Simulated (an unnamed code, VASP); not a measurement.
Pd in VASP and in the unnamed code

The input INCAR:

```
SYSTEM = Pd
ALGO     = Normal         ! electronic algorithm
EDIFF    = 1E-6           ! SCF threshold, eV
ENCUT    = 520            ! plane-wave cutoff, eV
GGA      = CA             ! functional
ISIF     = 2              ! what is computed and relaxed
ISMEAR   = -1             ! smearing method
ISPIN    = 2              ! spin polarisation
LASPH    = .True.         ! aspherical terms in the spheres
LCHARG   = .False.        ! write CHGCAR
LMAXMIX  = 4              ! l up to which the mixer works
LORBIT   = 11             ! projections on sites
LREAL    = .False.        ! projectors in reciprocal space
LWAVE    = .False.        ! write WAVECAR
MAGMOM   = 0.5 -0.5       ! initial moments
NBANDS   = 21             ! bands
NELM     = 150            ! most SCF steps
PREC     = Accurate       ! precision mode
SIGMA    = 0.05           ! smearing width, eV
```

File KPOINTS:

```
k-points
0
Gamma
  15 15 8
  0 0 0
```

The input POSCAR:

```
Pd
1.0
    2.6902722927      0.0000000000      0.0000000000
   -1.3451361463      2.3298441485      0.0000000000
    0.0000000000      0.0000000000      4.5343321852
Pd
2
Direct
    0.3333333333      0.6666666667      0.2500000000
    0.6666666667      0.3333333333      0.7500000000
```

Input for the unnamed code:

```yaml
crystal:
  lattice:
    - [2.6902722927, 0.0, 0.0]
    - [-1.3451361463, 2.3298441485, 0.0]
    - [0.0, 0.0, 4.5343321852]
  atoms:
    - { symbol: Pd, position: [0.3333333333, 0.6666666667, 0.25], spin: 0.5 }
    - { symbol: Pd, position: [0.6666666667, 0.3333333333, 0.75], spin: -0.5 }
hamiltonian:
  xc: lda
  pseudopotentials:
    kind: paw
    paw:
      Pd: "pseudopotentials/Pd.paw"
basis:
  ecutwfc: 420
  fft_grid_basis: typed
kpoints:
  mp_grid: { grid: [15, 15, 8], shift: [0, 0, 0] }
magnetization:
  spin_polarized: true
scf:
  occupations: { method: fermi_dirac, width: 0.05 }
  lower_state_search: "off"
output:
  stress: true
```

Alike in both runs: task single point; functional LDA; k mesh 15 × 15 × 8; occupations fermi-dirac, width 0.05 eV; collinear spin.

|  | VASP | unnamed code |
| --- | --- | --- |
| version | VASP 6.6.1 | unnamed code |
| potentials or method | VASP PAW LDA potentials, release 64 (Pd) | plane waves (420 eV) with PAW, scalar-relativistic |
| plane-wave cutoff (eV) | 520 | 420 |
| valence electrons in the cell | 20 | 36 |

|  | VASP | unnamed code | unnamed code less VASP |
| --- | --- | --- | --- |
| pressure (GPa) | 0.3 | 0.1 | -0.24 |
| traceless stress, the component that is largest in VASP (GPa) | -0.60 | -0.50 | +0.104 |
| net moment per atom (μB) | 0.00 | 0.00 | 0.000 |

The unnamed code warns that its potentials were made for another functional, while VASP's fit it. LDA's correlation is that of Perdew and Zunger in VASP and of Perdew and Wang (1992) in the unnamed code. VASP's potentials hold 20 valence electrons a cell and the unnamed code's 36, so a difference there can come from the potentials and not from the codes. The unnamed code's warnings: seeded moment not kept.
